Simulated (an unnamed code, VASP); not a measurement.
Two plane-wave programs on ZrO2

```
CELL_PARAMETERS angstrom
3.59610 0.00000 0.00000
0.00000 3.59610 0.00000
0.00000 0.00000 5.33231
ATOMIC_POSITIONS crystal
Zr 0.00000 0.00000 0.00000
Zr 0.50000 0.50000 0.50000
O 0.00000 0.50000 0.20119
O 0.00000 0.50000 0.70119
O 0.50000 0.00000 0.29881
O 0.50000 0.00000 0.79881
```

Change from the starting cell: z stretched by +3 %, ions relaxed.

Alike in both runs: task relaxation of the atoms; functional PBE; k mesh 8 × 8 × 6; occupations fermi-dirac, width 0.02 eV; no spin polarisation.

|  | VASP | unnamed code |
| --- | --- | --- |
| version | VASP 6.6.1 | unnamed code |
| potentials or method | VASP PAW PBE potentials, release 64 (Zr_sv, O) | plane-wave PAW, scalar-relativistic |
| plane-wave cutoff (eV) | 520 | 420 |
| valence electrons in the cell | 48 | 48 |

VASP gave:

| Property | Result |
| --- | --- |
| gap on the k mesh at the Fermi level, each at its own relaxed structure (eV) | 4.10 |

**Question.** Estimate the unnamed code's values.

**Answer.** gap on the k mesh at the Fermi level, each at its own relaxed structure (eV): 4.12.

The unnamed code's warnings: stress scf threshold loose.

Cost of the runs:

- unnamed code: 12 s of wall time on 1 thread of an Intel Xeon 6975P-C (Granite Rapids), started by `dft run input.yaml --threads 1 --pin off --max-ram 3072MiB --backend cpu --events-out ev --progress --plain --runs-dir out`.

Each time is that of a single run on a host shared with other jobs, which can slow it. The unnamed code's time covers its whole relaxation, of 4 steps. The unnamed code was a development build. These times show the scale of the cost.
